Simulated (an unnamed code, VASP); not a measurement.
**One calculation of Sn, two programs**

```
Sn
1.0
    -2.85194    2.85194    1.59930
     2.85194   -2.85194    1.59930
     2.85194    2.85194   -1.59930
Sn
2
Direct
  0.75000 0.25000 0.50000
  0.00000 0.00000 0.00000
```

Change from the starting cell: strain -0.030 along x and y, +0.000 along z, atoms carried along.

Alike in both runs: task single point; functional r2SCAN; k mesh 16 × 16 × 16; occupations gaussian, width 0.15 eV; no spin polarisation.

|  | VASP | unnamed code |
| --- | --- | --- |
| version | VASP 6.6.1 | unnamed code |
| potentials or method | VASP PAW PBE potentials, release 64 (Sn_d) | scalar-relativistic, plane waves, PAW |
| plane-wave cutoff (eV) | 520 | 500 |
| valence electrons in the cell | 28 | 28 |

The unnamed code gave:

| Quantity | Value |
| --- | --- |
| gap on the k mesh at the Fermi level (eV) | none |
| pressure (GPa) | 3.8 |
| traceless stress, the component that is largest in VASP (GPa) | -1.79 |

Task: Estimate VASP's values.

Result: gap on the k mesh at the Fermi level (eV): none; pressure (GPa): 3.8; traceless stress, the component that is largest in VASP (GPa): -1.80.

VASP's potentials were made for PBE, not for r2SCAN. A gap of «none» marks a metal or a gap that the smearing closes. The functional is the same, so the differences come from potentials, cutoffs and numerics.

Run times:

- unnamed code: 53 s of wall time on 1 thread of an Intel Xeon at 2.5 GHz (Skylake/Cascade Lake), started by `dft run input.yaml --threads 1 --pin off --max-ram 2560MiB --backend cpu --events-out ev --progress --plain --runs-dir out`.

Each run was timed once on a host shared with other jobs, which can slow it. A run may also have computed things that aren't shown. The unnamed code was a development build.
